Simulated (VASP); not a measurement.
MgTe:

```
Te Mg
1.0
     0.00000    3.23200    3.23200
     3.23200    0.00000    3.23200
     3.23200    3.23200    0.00000
Te Mg
1 1
Direct
  0.25000 0.25000 0.25000
  0.00000 0.00000 0.00000
```

| Item | Value |
| --- | --- |
| Program | VASP 6.6.1 |
| Task | relaxation of cell and atoms |
| Functional | LDA |
| Potentials or basis | VASP PAW LDA potentials, release 64 (Te, Mg) |
| Cutoff | 600 eV |
| k mesh | 7 × 7 × 7 |
| Occupations | fermi-dirac, width 0.05 eV |
| Spin | no spin polarisation |

At the start: pressure -1.6 GPa; volume 33.76 Å³/atom.

Q: How do energy, volume and symmetry change on relaxing?

A: Over 3 steps the energy falls by 7.9 meV/atom and the volume is 32.26 Å³/atom (-4.4 %); space group F-43m (No. 216, to 0.05 Å).

The path:
```
step  energy change (eV)  largest force (eV/Å)  pressure (GPa)  volume (Å³)
   1              0.0000                0.0000           -1.62        67.52
   2             -0.0157                0.0000            0.18        64.23
   3             -0.0158                0.0000            0.00        64.52
```

Final structure:
```xyz
2
Lattice="0.0000 3.1833 3.1833 3.1833 0.0000 3.1833 3.1833 3.1833 0.0000" Properties=species:S:1:pos:R:3 pbc="T T T"
Te    1.5917    1.5917    1.5917
Mg    0.0000    0.0000    0.0000
```

Time and hardware: the LDA cell relaxation behind this (2 atoms in its input) took 57 s of wall time on one MPI rank of Intel Xeon 8259CL. The command was `mpirun -np 1 vasp_std > vasp.out`. The host was shared with other jobs.
